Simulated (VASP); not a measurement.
# BN (P6_3/mmc) in VASP: notebook, part 2 of 2

VASP 6.6.1.

## Step 3: Single point, PBE

The input, INCAR:

```
ALGO = Normal
EDIFF = 1E-7
ENCUT = 520
GGA = PE
ISIF = 2
ISMEAR = 0
LASPH = T
LCHARG = F
LREAL = Auto
LWAVE = F
NBANDS = 126
NELM = 60
PREC = Accurate
SIGMA = 0.01
```

The input, KPOINTS:

```
k-points
0
Gamma
  2 2 2
```

The input, POSCAR:

```
BN
1.0
    0.0000000000      0.0000000000     -8.3431632471
    7.5365434539     -4.3512253917      0.0000000000
   -7.5365434538     -4.3512253919      0.0000000000
B N
24 24
Direct
    0.7500000000      0.0000000000      0.6666666667
    0.7500000000      0.5000000000      0.6666666667
    0.7500000000      0.1666666667      0.5000000000
    0.7500000000      0.8333333333      0.3333333333
    0.7500000000      0.6666666667      0.5000000000
    0.7500000000      0.3333333333      0.3333333333
    0.7500000000      0.0000000000      0.1666666667
    0.7500000000      0.5000000000      0.1666666667
    0.7500000000      0.1666666667      1.0000000000
    0.7500000000      0.8333333333      0.8333333333
    0.7500000000      0.6666666667      1.0000000000
    0.7500000000      0.3333333333      0.8333333333
    0.2500000000      0.1666666667      0.6666666667
    0.2500000000      0.6666666667      0.6666666667
    0.2500000000      0.3333333333      0.5000000000
    0.2500000000      1.0000000000      0.3333333333
    0.2500000000      0.8333333333      0.5000000000
    0.2500000000      0.5000000000      0.3333333333
    0.2500000000      0.1666666667      0.1666666667
    0.2500000000      0.6666666667      0.1666666667
    0.2500000000      0.3333333333      0.0000000000
    0.2500000000      1.0000000000      0.8333333333
    0.2500000000      0.8333333333      1.0000000000
    0.2500000000      0.5000000000      0.8333333333
    0.2500000000      0.0000000000      0.6666666667
    0.2500000000      0.5000000000      0.6666666667
    0.2500000000      0.1666666667      0.5000000000
    0.2500000000      0.8333333333      0.3333333333
    0.2500000000      0.6666666667      0.5000000000
    0.2500000000      0.3333333333      0.3333333333
    0.2500000000      0.0000000000      0.1666666667
    0.2500000000      0.5000000000      0.1666666667
    0.2500000000      0.1666666667      1.0000000000
    0.2500000000      0.8333333333      0.8333333333
    0.2500000000      0.6666666667      1.0000000000
    0.2500000000      0.3333333333      0.8333333333
    0.7500000000      0.1666666667      0.6666666667
    0.7500000000      0.6666666667      0.6666666667
    0.7500000000      0.3333333333      0.5000000000
    0.7500000000      1.0000000000      0.3333333333
    0.7500000000      0.8333333333      0.5000000000
    0.7500000000      0.5000000000      0.3333333333
    0.7500000000      0.1666666667      0.1666666667
    0.7500000000      0.6666666667      0.1666666667
    0.7500000000      0.3333333333      0.0000000000
    0.7500000000      1.0000000000      0.8333333333
    0.7500000000      0.8333333333      1.0000000000
    0.7500000000      0.5000000000      0.8333333333
```

Potentials or basis: VASP PAW PBE potentials, release 64 (B, N).

Launch:

```sh
cat potpaw_PBE.64/B/POTCAR potpaw_PBE.64/N/POTCAR > POTCAR
mpirun -np 1 vasp_std > vasp.out
```

OUTCAR:

```text
EDIFF = 1E-7
   ENCUT = 520
   GGA = PE
   ISIF = 2
   ISMEAR = 0
   LASPH = T
   LREAL = Auto
   NELM = 60
   PREC = Accurate

 ion  position               nearest neighbor table
   1  0.750  0.000  0.667-  46 1.45  41 1.45  37 1.45
   2  0.750  0.500  0.667-  48 1.45  39 1.45  38 1.45
   3  0.750  0.167  0.500-  39 1.45  40 1.45  37 1.45
   4  0.750  0.833  0.333-  44 1.45  40 1.45  41 1.45
   5  0.750  0.667  0.500-  41 1.45  42 1.45  38 1.45
   6  0.750  0.333  0.333-  43 1.45  42 1.45  39 1.45
[... 49 lines left out ...]
 A1 = (   7.5365434539,  -4.3512253917,   0.0000000000)
 A2 = (  -7.5365434538,  -4.3512253919,   0.0000000000)
 A3 = (   0.0000000000,   0.0000000000,  -8.3431632471)

Analysis of symmetry for initial positions (statically):
=====================================================================
 Subroutine PRICEL returns following result:

  LATTYP: Found a hexagonal cell.
 ALAT       =     2.5121811518
 C/A-ratio  =     3.3210834502

  Lattice vectors:

 A1 = (  -1.2560905752,   2.1756126968,   0.0000000000)
 A2 = (   2.5121811510,  -0.0000000004,   0.0000000000)
 A3 = (   0.0000000000,   0.0000000000,  -8.3431632471)

  12 primitive cells build up your supercell.

 Routine SETGRP: Setting up the symmetry group for a
 hexagonal supercell.

 Subroutine GETGRP returns: Found 24 space group operations
 (whereof 12 operations were pure point group operations)
 out of a pool of 24 trial point group operations.

The static configuration has the point symmetry D_3d.
 The point group associated with its full space group is D_6h.

Analysis of symmetry for dynamics (positions and initial velocities):
=====================================================================
 Subroutine PRICEL returns following result:

[... 125 lines left out ...]
  Fermi-wavevector in a.u.,A,eV,Ry     =   1.154677  2.182023 18.140352  1.333278
  Thomas-Fermi vector in A             =   2.291311
   LORBIT       =      0    0 simple, 1 ext, 2 COOP (PROOUT), +10 PAW based schemes
   GGA     = PE    functional components
   LHFCALC =     F    Hartree Fock is set to
   AEXX    =    0.0000 exact exchange contribution
   IVDW    =     0    specifies the selected vdW correction
   LEPSILON=     F    determine dielectric tensor
   LRPA    =     F    only Hartree local field effects (RPA)
 non-spin polarized calculation
 Gauss-broadening in eV      SIGMA  =   0.01
  energy-cutoff  :      520.00
  volume of cell :      547.20
 maximum number of plane-waves:     14755
 NGX is ok and might be reduce to    64

 number of electron     191.9999981 magnetization

 Free energy of the ion-electron system (eV)
  ---------------------------------------------------
  ext. energy  EPLUGINS =         0.00000000
  ---------------------------------------------------
  free energy    TOTEN  =      -422.47124424 eV

  energy without entropy =     -422.47124424  energy(sigma->0) =     -422.47124424

 E-fermi :   0.6756     XC(G=0):  -8.5799

 val. band max:        0.6052411490   @ k =   0.5000   0.0000   0.0000
 cond. band min:       5.0004040817   @ k =   0.0000   0.0000   0.0000
 fundamental gap:      4.3951629328
 Fermi energy:         0.6756476904

 k-point     1 :       0.0000    0.0000    0.0000
  band No.  band energies     occupation
      1     -17.0266      2.00000
      2     -16.9856      2.00000
      3     -15.5210      2.00000
      4     -15.5210      2.00000
      5     -15.5210      2.00000
      6     -15.5210      2.00000
[... 433 lines left out ...]
    107       6.7951      0.00000
    108       6.7951      0.00000
 [bands above 108 left out]

------------------------ aborting loop because EDIFF is reached ----------------------------------------

  FORCE on cell =-STRESS in cart. coord.  units (eV):
  Direction    XX          YY          ZZ          XY          YZ          ZX
  --------------------------------------------------------------------------------------
  -------------------------------------------------------------------------------------
  Total        0.5355498      0.5355498     -0.2919615      0.0000000     -0.0000000     -0.0000000
  in kB        1.5680718      1.5680718     -0.8548535      0.0000000     -0.0000000     -0.0000000
  external PRESSURE =       0.7604300 kB  Pullay stress =       0.0000000 kB

 VOLUME and BASIS-vectors are now :
 -----------------------------------------------------------------------------
  energy-cutoff  :      520.00
  volume of cell :      547.20
      direct lattice vectors                 reciprocal lattice vectors
     0.000000000  0.000000000 -8.343163247     0.000000000  0.000000000 -0.119858616
     7.536543454 -4.351225392  0.000000000     0.066343411 -0.114910159  0.000000000
    -7.536543454 -4.351225392  0.000000000    -0.066343411 -0.114910159  0.000000000

 POSITION                                       TOTAL-FORCE (eV/Angst)
 -----------------------------------------------------------------------------------
     -5.02436     -2.90082     -6.25737         0.000000     -0.000000      0.000000
     -1.25609     -5.07643     -6.25737        -0.000000     -0.000000     -0.000000
     -2.51218     -2.90082     -6.25737        -0.000000     -0.000000     -0.000000
      3.76827     -5.07643     -6.25737        -0.000000     -0.000000     -0.000000
      1.25609     -5.07643     -6.25737         0.000000     -0.000000     -0.000000
      0.00000     -2.90082     -6.25737        -0.000000     -0.000000      0.000000
[... 40 lines left out ...]
      6.28045     -3.62602     -6.25737        -0.000000      0.000000     -0.000000
     -2.51218     -5.80163     -6.25737        -0.000000     -0.000000      0.000000
 -----------------------------------------------------------------------------------
    total drift:                                0.000000      0.000000     -0.000000

  FREE ENERGIE OF THE ION-ELECTRON SYSTEM (eV)
  ---------------------------------------------------
  free  energy   TOTEN  =      -422.4712442391 eV

  energy  without entropy=     -422.4712442391  energy(sigma->0) =     -422.47124424
```

OSZICAR:

```text
N       E                     dE             d eps       ncg     rms          rms(c)
DAV:   1     0.113679633327E+04    0.11368E+04   -0.95273E+04  1016   0.139E+03
DAV:   2    -0.346808849465E+03   -0.14836E+04   -0.14168E+04  1272   0.326E+02
DAV:   3    -0.464196816172E+03   -0.11739E+03   -0.11630E+03  1192   0.959E+01
DAV:   4    -0.467063921911E+03   -0.28671E+01   -0.28593E+01  1216   0.160E+01
DAV:   5    -0.467141494612E+03   -0.77573E-01   -0.77528E-01  1184   0.249E+00    0.389E+01
DAV:   6    -0.427668640283E+03    0.39473E+02   -0.11320E+02  1082   0.267E+01    0.176E+01
DAV:   7    -0.423746443769E+03    0.39222E+01   -0.61433E+00  1108   0.656E+00    0.108E+01
DAV:   8    -0.422453444616E+03    0.12930E+01   -0.45067E+00  1138   0.499E+00    0.142E+00
DAV:   9    -0.422445758637E+03    0.76860E-02   -0.16142E-01  1096   0.111E+00    0.643E-01
DAV:  10    -0.422468652444E+03   -0.22894E-01   -0.21038E-02  1084   0.417E-01    0.171E-01
DAV:  11    -0.422471255266E+03   -0.26028E-02   -0.35679E-03  1096   0.181E-01    0.105E-01
DAV:  12    -0.422471237826E+03    0.17440E-04   -0.78319E-04  1104   0.774E-02    0.202E-02
DAV:  13    -0.422471241991E+03   -0.41644E-05   -0.51257E-05  1192   0.193E-02    0.479E-03
DAV:  14    -0.422471244453E+03   -0.24625E-05   -0.32662E-06  1072   0.583E-03    0.243E-03
DAV:  15    -0.422471244256E+03    0.19660E-06   -0.12407E-07   864   0.121E-03    0.104E-03
DAV:  16    -0.422471244239E+03    0.17310E-07   -0.93389E-09   632   0.349E-04
   1 F= -.42247124E+03 E0= -.42247124E+03  d E =-.841234E-24
```

stdout:

```text
POSCAR found type information on POSCAR B N
 POSCAR found :  2 types and      48 ions
 scaLAPACK will be used
 LDA part: xc-table for (Slater+PW92), standard interpolation
 POSCAR, INCAR and KPOINTS ok, starting setup
 FFT: planning ... GRIDC
 FFT: planning ... GRID_SOFT
 FFT: planning ... GRID
 WAVECAR not read
 entering main loop
```

Wall time 7.8 min (1 thread of AMD EPYC 9R45 (Zen 5), shared host); peak memory 0.67 GiB.

What came out:

```yaml
Free_energy: -422.4712 eV
Pressure: 0.1 GPa
Band_gap_on_the_k_mesh: 4.40 eV
```

Levels at points of the mesh, in eV from the valence-band top:
```
           k point  band 94  band 95  band 96  band 97  band 98  band 99
(0.00, 0.00, 0.00)     0.00     0.00     0.00     4.40     4.57     4.57
(0.50, 0.00, 0.00)     0.00     0.00     0.00     4.65     4.65     4.65
(0.00, 0.50, 0.00)    -0.64    -0.44    -0.44     4.69     4.69     4.96
(0.50, 0.50, 0.00)    -0.54    -0.54    -0.54     4.81     4.81     4.81
```

Caveat: this functional lacks dispersion, which binds layers or chains, so the pressure and a relaxed spacing across them are unreliable. A k mesh can miss the band edges.
